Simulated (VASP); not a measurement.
# K8Ta5Nb3O24 (P1) in VASP: relaxation of volume and atoms at fixed shape with PBEsol

Aim: the relaxation of volume and atoms at fixed shape of K8Ta5Nb3O24 with PBEsol.

Program: VASP 6.6.1. These are calculated values, not measurements. Logs are shortened: lines on timing, memory, paths and dates and some standing lists are left out, and cuts for length are marked.

### Step 1. The cell of the first run

The typed cell holds 40 atoms: a = 7.972 Å, b = 7.972 Å, c = 7.972 Å, α = 90.00°, β = 90.00°, γ = 90.00°.

### Step 2. Relaxation of volume and atoms at fixed shape, PBEsol

INCAR

```
SYSTEM = K8Ta5Nb3O24
PREC = Accurate
ENCUT = 700
EDIFF = 1E-7
ISMEAR = -1
SIGMA = 0.05
LREAL = Auto
LASPH = .TRUE.
NELM = 120
ALGO = Normal
ISIF = 8
LWAVE = .FALSE.
LCHARG = .FALSE.
GGA = PS
IBRION = 2
NSW = 100
EDIFFG = -0.03
ISYM = -1
GGA_COMPAT = .FALSE.
NELMIN = 4
```

KPOINTS

```
explicit points
1
Reciprocal
  0.25000000   0.25000000   0.25000000 1
```

POSCAR

```
K8Ta5Nb3O24
1.0
    7.9716690000      0.0000000000      0.0000000000
    0.0000000000      7.9716690000      0.0000000000
    0.0000000000      0.0000000000      7.9716690000
K Nb Ta O
8 3 5 24
Direct
    0.0023490000      0.9977050000      0.9991030000
    0.0026160000      0.9998590000      0.5002320000
    0.9976120000      0.4980500000      0.0058230000
    0.9994450000      0.5025540000      0.4992280000
    0.4993780000      0.9960090000      0.9994120000
    0.4984050000      0.9979600000      0.5020340000
    0.5017860000      0.5046760000      0.0001560000
    0.5045120000      0.5029740000      0.4988510000
    0.2521860000      0.2494710000      0.2484950000
    0.7525940000      0.2518180000      0.2543370000
    0.7489730000      0.2474860000      0.7539060000
    0.2517700000      0.2468520000      0.7483980000
    0.2504790000      0.7529890000      0.2530370000
    0.2524210000      0.7531340000      0.7487670000
    0.7509520000      0.7503720000      0.2497910000
    0.7527760000      0.7498490000      0.7483590000
    0.2526290000      0.2488800000      0.9983020000
    0.2500420000      0.2518380000      0.5035870000
    0.2539440000      0.7485330000      0.0026180000
    0.2499680000      0.7510410000      0.5030890000
    0.7456490000      0.2531260000      0.0012730000
    0.7487910000      0.2511290000      0.5025400000
    0.7514170000      0.7496060000      0.9995310000
    0.7455580000      0.7487400000      0.5022030000
    0.0003740000      0.2547880000      0.2456840000
    0.0001320000      0.2485640000      0.7480240000
    0.0030950000      0.7493560000      0.2496690000
    0.0024980000      0.7479190000      0.7515490000
    0.5025530000      0.2516120000      0.2463560000
    0.4989860000      0.2448680000      0.7508250000
    0.4980120000      0.7566270000      0.2532490000
    0.5013290000      0.7467000000      0.7478490000
    0.2481990000      0.0034310000      0.2479370000
    0.2506610000      0.9989890000      0.7501200000
    0.2519920000      0.5038960000      0.2466140000
    0.2490910000      0.5012040000      0.7507620000
    0.7473330000      0.0001230000      0.2524800000
    0.7493710000      0.9997070000      0.7527600000
    0.7537700000      0.4997230000      0.2484690000
    0.7465160000      0.4986000000      0.7504350000
```

Potentials or basis: VASP PAW PBE potentials, release 64 (K_sv, Nb_sv, Ta_pv, O).

Started as:

```sh
$ cat potpaw_PBE.64/K_sv/POTCAR potpaw_PBE.64/Nb_sv/POTCAR potpaw_PBE.64/Ta_pv/POTCAR potpaw_PBE.64/O/POTCAR > POTCAR
$ mpirun -np 1 vasp_std > vasp.out
```

OUTCAR:

```text
SYSTEM = K8Ta5Nb3O24
   PREC = Accurate
   ENCUT = 700
   EDIFF = 1E-7
   ISMEAR = -1
   LREAL = Auto
   LASPH = .TRUE.
   NELM = 120
   ISIF = 8
   GGA = PS
   IBRION = 2
   NSW = 100
   EDIFFG = -0.03
   ISYM = -1
   NELMIN = 4

 ion  position               nearest neighbor table
   1  0.002  0.998  0.999-  33 2.79  34 2.80  28 2.80  27 2.81  23 2.81  38 2.81  19 2.82  17 2.83
                            26 2.83  25 2.84  37 2.87  21 2.89  14 3.43  13 3.44  16 3.44  12 3.45
   2  0.003  1.000  0.500-  20 2.80  26 2.80  34 2.81  33 2.81  18 2.82  27 2.82  37 2.84  28 2.84
                            22 2.85  38 2.85  24 2.86  25 2.87  13 3.41  12 3.43  14 3.43  16 3.44
   3  0.998  0.498  0.006-  25 2.72  39 2.74  27 2.79  35 2.79  21 2.80  23 2.81  28 2.84  17 2.84
                            40 2.86  36 2.86  19 2.86  26 2.86  10 3.40  15 3.42  16 3.47  13 3.48
   4  0.999  0.503  0.499-  27 2.80  39 2.80  28 2.81  20 2.81  24 2.82  36 2.83  25 2.83  18 2.83
                            22 2.83  26 2.83  40 2.84  35 2.85  10 3.42  16 3.42  15 3.43  13 3.44
   5  0.499  0.996  0.999-  19 2.78  31 2.78  38 2.80  30 2.80  34 2.81  23 2.81  17 2.82  33 2.82
                            32 2.82  37 2.82  29 2.83  21 2.84  14 3.41  13 3.43  15 3.44  12 3.45
   6  0.498  0.998  0.502-  31 2.76  20 2.79  30 2.79  34 2.79  24 2.80  32 2.80  37 2.81  38 2.83
                            18 2.83  22 2.84  33 2.84  29 2.87  14 3.39  12 3.41  13 3.41  16 3.45
   7  0.502  0.505  0.000-  19 2.77  32 2.79  40 2.79  23 2.79  21 2.79  35 2.80  29 2.81  39 2.82
                            36 2.83  17 2.85  31 2.85  30 2.87  15 3.43  16 3.44  14 3.45  13 3.46
   8  0.505  0.503  0.499-  24 2.74  32 2.78  40 2.78  22 2.80  31 2.82  39 2.82  20 2.83  29 2.84
                            35 2.85  18 2.85  36 2.86  30 2.88  15 3.42  10 3.42  16 3.43  13 3.45
   9  0.252  0.249  0.248-  33 1.96  17 1.99  29 2.00  25 2.01  35 2.03  18 2.03
  10  0.753  0.252  0.254-  25 1.98  39 1.98  22 1.98  29 1.99  37 2.01  21 2.02   3 3.40   4 3.42
                             8 3.42
  11  0.749  0.247  0.754-  21 1.97  38 1.98  30 1.99  40 2.00  26 2.00  22 2.00
  12  0.252  0.247  0.748-  18 1.95  30 1.97  34 1.98  17 1.99  26 2.01  36 2.03   6 3.41   2 3.43
                             1 3.45   5 3.45   4 3.49   8 3.49   7 3.50   3 3.51
  13  0.250  0.753  0.253-  27 1.97  31 1.97  35 1.99  20 1.99  19 2.00  33 2.00   6 3.41   2 3.41
                             5 3.43   1 3.44   4 3.44   8 3.45   7 3.46   3 3.48
  14  0.252  0.753  0.749-  20 1.96  34 1.96  32 1.98  28 1.99  36 2.01  19 2.02   6 3.39   5 3.41
                             1 3.43   2 3.43   7 3.45   8 3.46   4 3.47   3 3.53
  15  0.751  0.750  0.250-  37 1.99  23 2.00  39 2.00  27 2.01  24 2.01  31 2.02   8 3.42   3 3.42
                             7 3.43   4 3.43   5 3.44   1 3.45   2 3.46   6 3.46
  16  0.753  0.750  0.748-  24 1.96  28 1.99  38 1.99  23 2.00  40 2.00  32 2.00   4 3.42   8 3.43
                             2 3.44   7 3.44   1 3.44   6 3.45   5 3.45   3 3.47
  17  0.253  0.249  0.998-  12 1.99   9 1.99   5 2.82   1 2.83   3 2.84   7 2.85
  18  0.250  0.252  0.504-  12 1.95   9 2.03   2 2.82   4 2.83   6 2.83   8 2.85
  19  0.254  0.749  0.003-  13 2.00  14 2.02   7 2.77   5 2.78   1 2.82   3 2.86
  20  0.250  0.751  0.503-  14 1.96  13 1.99   6 2.79   2 2.80   4 2.81   8 2.83
  21  0.746  0.253  0.001-  11 1.97  10 2.02   7 2.79   3 2.80   5 2.84   1 2.89
  22  0.749  0.251  0.503-  10 1.98  11 2.00   8 2.80   4 2.83   6 2.84   2 2.85
[... 16 lines left out ...]
  39  0.754  0.500  0.248-  10 1.98  15 2.00   3 2.74   4 2.80   8 2.82   7 2.82
  40  0.747  0.499  0.750-  11 2.00  16 2.00   8 2.78   7 2.79   4 2.84   3 2.86

IMPORTANT INFORMATION: All symmetrisations will be switched off!
NOSYMM: (Re-)initialisation of all symmetry stuff for point group C_1.

----------------------------------------------------------------------------------------

                                     Primitive cell

  volume of cell :     506.5797

  direct lattice vectors                    reciprocal lattice vectors
     7.971669000  0.000000000  0.000000000     0.125444245  0.000000000  0.000000000
     0.000000000  7.971669000  0.000000000     0.000000000  0.125444245  0.000000000
     0.000000000  0.000000000  7.971669000     0.000000000  0.000000000  0.125444245

  length of vectors
     7.971669000  7.971669000  7.971669000     0.125444245  0.125444245  0.125444245

  position of ions in fractional coordinates (direct lattice)
     0.002349000  0.997705000  0.999103000
     0.002616000  0.999859000  0.500232000
     0.997612000  0.498050000  0.005823000
     0.999445000  0.502554000  0.499228000
     0.499378000  0.996009000  0.999412000
     0.498405000  0.997960000  0.502034000
[... 32 lines left out ...]
     0.753770000  0.499723000  0.248469000
     0.746516000  0.498600000  0.750435000

  ion indices of the primitive-cell ions
   primitive index   ion index
                 1           1
                 2           2
                 3           3
                 4           4
                 5           5
                 6           6
[... 32 lines left out ...]
                39          39
                40          40

----------------------------------------------------------------------------------------

 KPOINTS: explicit points

Read explicit list of k-points.

 Found      1 k-points:

 Following reciprocal coordinates:
            Coordinates               Weight
  0.250000  0.250000  0.250000      1.000000
   k-points           NKPTS =      1   k-points in BZ     NKDIM =      1   number of bands    NBANDS=    186
   number of dos      NEDOS =    301   number of ions     NIONS =     40
   total plane-waves  NPLWV = 343000
   dimension x,y,z NGX =    70 NGY =   70 NGZ =   70
   dimension x,y,z NGXF=   140 NGYF=  140 NGZF=  140
   ions per type =               8   3   5  24
   NGX,Y,Z   is equivalent  to a cutoff of  14.60, 14.60, 14.60 a.u.
   NGXF,Y,Z  is equivalent  to a cutoff of  29.20, 29.20, 29.20 a.u.
 SYSTEM =  K8Ta5Nb3O24
   PREC   = accura    normal or accurate (medium, high low for compatibility)
   ISTART =      0    job   : 0-new  1-cont  2-samecut
   ICHARG =      2    charge: 1-file 2-atom 10-const
   ISPIN  =      1    spin polarized calculation?
   LNONCOLLINEAR =      F non collinear calculations
   LSORBIT =      F    spin-orbit coupling
   LASPH  =      T    aspherical Exc in radial PAW
   ENCUT  =  700.0 eV  51.45 Ry    7.17 a.u.  17.20 17.20 17.20*2*pi/ulx,y,z
   NELM   =    120;   NELMIN=  4; NELMDL= -5     # of ELM steps
   EDIFF  = 0.1E-06   stopping-criterion for ELM
   LREAL  =      T    real-space projection
   EDIFFG = -.3E-01   stopping-criterion for IOM
   NSW    =    100    number of steps for IOM
   IBRION =      2    ionic relax: 0-MD 1-quasi-New 2-CG
   NFREE  =      1    steps in history (QN), initial steepest desc. (CG)
   ISIF   =      8    stress and relaxation
   ISYM   =     -1    0-nonsym 1-usesym 2-fastsym
   POTIM  = 0.5000    time-step for ionic-motion
   TEBEG  =    0.0;   TEEND  =   0.0 temperature during run
   PSTRESS=    0.0 pullay stress
   NELECT =     310.0000    total number of electrons
   NUPDOWN=      -1.0000    fix difference up-down
   EMIN   =  10.00;   EMAX   =-10.00  energy-range for DOS
   EFERMI =   0.00;   METHOD = LEGACY
   ISMEAR =    -1;   SIGMA  =   0.05  broadening in eV -4-tet -1-fermi 0-gaus
   EFERMI_NEDOS =   21; number of points for ismear=-14 and -15
   IALGO  =     38    algorithm
   IMIX   =      4    mixing-type and parameters
     AMIX     =   0.40;   BMIX     =  1.00
     AMIX_MAG =   1.60;   BMIX_MAG =  1.00
  volume/ion in A,a.u.               =      12.66        85.46
  Fermi-wavevector in a.u.,A,eV,Ry     =   1.389887  2.626505 26.283540  1.931786
  Thomas-Fermi vector in A             =   2.513875
   LORBIT       =      0    0 simple, 1 ext, 2 COOP (PROOUT), +10 PAW based schemes
   GGA     = PS    functional components
   LHFCALC =     F    Hartree Fock is set to
   AEXX    =    0.0000 exact exchange contribution
   IVDW    =     0    specifies the selected vdW correction
   LEPSILON=     F    determine dielectric tensor
   LRPA    =     F    only Hartree local field effects (RPA)
 conjugate gradient relaxation of ions
 non-spin polarized calculation
  energy-cutoff  :      700.00
  volume of cell :      506.58
 maximum number of plane-waves:     21326
 NGX is ok and might be reduce to    70

--------------------------------------- Ionic step        1  -------------------------------------------

 number of electron     310.0000002 magnetization

 Free energy of the ion-electron system (eV)
  ---------------------------------------------------
  ext. energy  EPLUGINS =         0.00000000
  ---------------------------------------------------
  free energy    TOTEN  =      -336.78913721 eV

  energy without entropy =     -336.78913720  energy(sigma->0) =     -336.78913721

------------------------ aborting loop because EDIFF is reached ----------------------------------------

  FORCE on cell =-STRESS in cart. coord.  units (eV):
  Direction    XX          YY          ZZ          XY          YZ          ZX
  --------------------------------------------------------------------------------------
  -------------------------------------------------------------------------------------
  Total        0.8935349      1.1438033      1.3890203     -1.5868893     -1.7536914     -1.6160301
  in kB        2.8260141      3.6175468      4.3931033     -5.0189105     -5.5464612     -5.1110750
  external PRESSURE =       3.6122214 kB  Pullay stress =       0.0000000 kB
[... 203 lines left out ...]
  FREE ENERGIE OF THE ION-ELECTRON SYSTEM (eV)
  ---------------------------------------------------
  free  energy   TOTEN  =      -336.9567444412 eV

  energy  without entropy=     -336.9567444411  energy(sigma->0) =     -336.95674444

[... ionic steps 4 to 25 ...]

--------------------------------------- Ionic step       26  -------------------------------------------

 number of electron     309.9999976 magnetization

------------------------ aborting loop because EDIFF is reached ----------------------------------------
[... 143 lines left out ...]
--------------------------------------- Ionic step       28  -------------------------------------------

 number of electron     309.9999979 magnetization

 Free energy of the ion-electron system (eV)
  ---------------------------------------------------
  ext. energy  EPLUGINS =         0.00000000
  ---------------------------------------------------
  free energy    TOTEN  =      -337.07121107 eV

  energy without entropy =     -337.07121107  energy(sigma->0) =     -337.07121107

 E-fermi :   3.2773     XC(G=0): -11.1117

 val. band max:        2.0510426480   @ k =   0.2500   0.2500   0.2500
 cond. band min:       4.9741813499   @ k =   0.2500   0.2500   0.2500
 fundamental gap:      2.9231387020
 Fermi energy:         3.2773279618

 k-point     1 :       0.2500    0.2500    0.2500
  band No.  band energies     occupation
      1     -52.4214      2.00000
      2     -52.4210      2.00000
      3     -52.3850      2.00000
      4     -31.8823      2.00000
      5     -31.8771      2.00000
      6     -31.8733      2.00000
[... 159 lines left out ...]
    166       6.6174      0.00000
    167       6.6640      0.00000
 [bands above 167 left out]

------------------------ aborting loop because EDIFF is reached ----------------------------------------

  FORCE on cell =-STRESS in cart. coord.  units (eV):
  Direction    XX          YY          ZZ          XY          YZ          ZX
  --------------------------------------------------------------------------------------
  -------------------------------------------------------------------------------------
  Total        0.1537294     -0.3519312      0.1982597     -1.3565831     -1.3613931     -1.2709485
  in kB        0.4839796     -1.1079696      0.6241722     -4.2708714     -4.2860146     -4.0012718
  external PRESSURE =       0.0000608 kB  Pullay stress =       0.0000000 kB
[... 55 lines left out ...]
  FREE ENERGIE OF THE ION-ELECTRON SYSTEM (eV)
  ---------------------------------------------------
  free  energy   TOTEN  =      -337.0712110742 eV

  energy  without entropy=     -337.0712110741  energy(sigma->0) =     -337.07121107

 reached required accuracy - stopping structural energy minimisation
```

Wall time 54 min (1 thread of AMD EPYC 9R45 (Zen 5), shared host); peak memory 0.85 GiB.

Results:

- Free energy: -337.0712 eV
- Relaxed volume: 12.72 Å³/atom
- Relaxed cell: a = 7.984 Å, b = 7.984 Å, c = 7.984 Å, α = 90.00°, β = 90.00°, γ = 90.00°
- Space group after relaxing (to 0.1 Å): Cm (No. 8)
- Energy gained by relaxing: 7.1 meV/atom
- Ionic steps: 28
- Pressure after relaxing: 0.0 GPa
- Largest force after relaxing: 0.026 eV/Å
- Band gap on the k mesh: 2.92 eV

Forces on the atoms (eV/Å):
```
K   -0.007  0.004  0.008
K   -0.006 -0.001  0.002
K    0.000 -0.001 -0.004
K   -0.006 -0.012 -0.002
K    0.007  0.011  0.010
K    0.008  0.004 -0.002
K    0.001 -0.014  0.009
K   -0.004 -0.008  0.004
Nb   0.006  0.005 -0.016
Nb   0.007  0.010  0.010
Nb  -0.009 -0.009  0.000
Ta   0.007  0.009 -0.007
Ta   0.014 -0.003 -0.002
Ta  -0.002 -0.005  0.004
Ta  -0.005 -0.020 -0.004
Ta   0.002  0.005  0.008
O   -0.010 -0.004 -0.001
O   -0.015 -0.002  0.001
O    0.001 -0.002 -0.001
O   -0.006 -0.003  0.010
O   -0.003 -0.003 -0.001
O   -0.007 -0.005  0.011
O    0.000  0.009 -0.007
O    0.004  0.005  0.003
O    0.025  0.005 -0.004
O    0.000 -0.003 -0.004
O    0.005  0.013 -0.003
O    0.013 -0.004 -0.003
O    0.012  0.012  0.004
O   -0.006 -0.003 -0.001
O   -0.010  0.011 -0.004
O   -0.006 -0.006  0.000
O   -0.010  0.007  0.000
O    0.000  0.005 -0.004
O   -0.001  0.000  0.001
O    0.003  0.002 -0.005
O    0.002 -0.001 -0.001
O    0.006 -0.002 -0.002
O   -0.010  0.007 -0.002
O    0.003 -0.010 -0.005
```

The path:
| step | energy change (eV) | largest force (eV/Å) | pressure (GPa) | volume (Å³) |
| --- | --- | --- | --- | --- |
| 1 | 0.0000 | 1.6612 | 0.36 | 506.58 |
| 2 | 0.0177 | 2.2695 | -0.46 | 508.68 |
| 3 | -0.1676 | 0.3144 | -0.15 | 507.60 |
| 4 | -0.2112 | 0.2179 | 0.09 | 507.00 |
| 5 | -0.2181 | 0.2610 | 0.25 | 506.64 |
| 6 | -0.2335 | 0.2436 | -0.12 | 507.70 |
| 7 | -0.2347 | 0.1849 | -0.05 | 507.48 |
| 8 | -0.2445 | 0.1336 | -0.06 | 507.55 |
| 9 | -0.2474 | 0.2371 | -0.07 | 507.62 |
| 10 | -0.2526 | 0.1482 | 0.09 | 507.28 |
| 11 | -0.2526 | 0.1462 | 0.09 | 507.28 |
| 12 | -0.2579 | 0.1156 | 0.01 | 507.61 |
| 13 | -0.2610 | 0.1490 | -0.08 | 508.05 |
| 14 | -0.2650 | 0.0754 | -0.01 | 508.03 |
| 15 | -0.2659 | 0.1158 | 0.05 | 508.02 |
| 16 | -0.2688 | 0.1006 | 0.02 | 508.17 |
| 17 | -0.2713 | 0.2350 | -0.01 | 508.47 |
| 18 | -0.2743 | 0.1281 | -0.02 | 508.57 |
| 19 | -0.2745 | 0.1712 | -0.02 | 508.60 |
| 20 | -0.2770 | 0.0678 | 0.01 | 508.57 |
| 21 | -0.2774 | 0.1216 | 0.03 | 508.54 |
| 22 | -0.2793 | 0.0802 | 0.02 | 508.65 |
| 23 | -0.2793 | 0.0937 | 0.02 | 508.67 |
| 24 | -0.2807 | 0.0405 | -0.01 | 508.81 |
| 25 | -0.2809 | 0.0691 | -0.01 | 508.88 |
| 26 | -0.2816 | 0.0635 | 0.00 | 508.90 |
| 27 | -0.2816 | 0.0608 | 0.00 | 508.90 |
| 28 | -0.2821 | 0.0259 | 0.00 | 508.91 |

Final structure:
```
K Nb Ta O
1.0
     7.98387    0.00000    0.00000
     0.00000    7.98387    0.00000
     0.00000    0.00000    7.98387
K Nb Ta O
8 3 5 24
Direct
  0.00199 0.00218 0.00201
  0.00197 0.00232 0.50170
  0.00230 0.50155 0.00256
  0.00239 0.50210 0.50220
  0.50184 0.00202 0.00164
  0.50214 0.00225 0.50180
  0.50200 0.50171 0.00173
  0.50265 0.50174 0.50208
  0.25953 0.25521 0.25556
  0.75946 0.25517 0.25932
  0.75540 0.25568 0.75939
  0.25509 0.25171 0.75525
  0.25164 0.75495 0.25184
  0.25202 0.75176 0.75180
  0.75162 0.75494 0.25153
  0.75204 0.75536 0.75155
  0.24786 0.24885 0.99839
  0.24805 0.24870 0.49796
  0.24947 0.74868 0.99941
  0.24975 0.74876 0.49936
  0.74766 0.24815 0.99704
  0.74772 0.24813 0.49696
  0.74963 0.74789 0.99902
  0.74948 0.74797 0.49901
  0.99700 0.24753 0.24763
  0.99804 0.24892 0.74764
  0.99910 0.74774 0.24965
  0.99940 0.74901 0.74945
  0.49707 0.24768 0.24735
  0.49848 0.24907 0.74765
  0.49915 0.74750 0.24949
  0.49949 0.74895 0.74951
  0.24848 0.99828 0.24894
  0.24890 0.99903 0.74894
  0.24818 0.49782 0.24898
  0.24880 0.49900 0.74890
  0.74804 0.99805 0.24807
  0.74888 0.99869 0.74820
  0.74845 0.49748 0.24807
  0.74899 0.49824 0.74827
```

Caveat: the PAW data sets were made with another functional, which shifts forces and pressure a little; spin-orbit coupling is left out, which moves the levels of the heavy elements; a shifted mesh leaves out Γ, where band edges can lie.
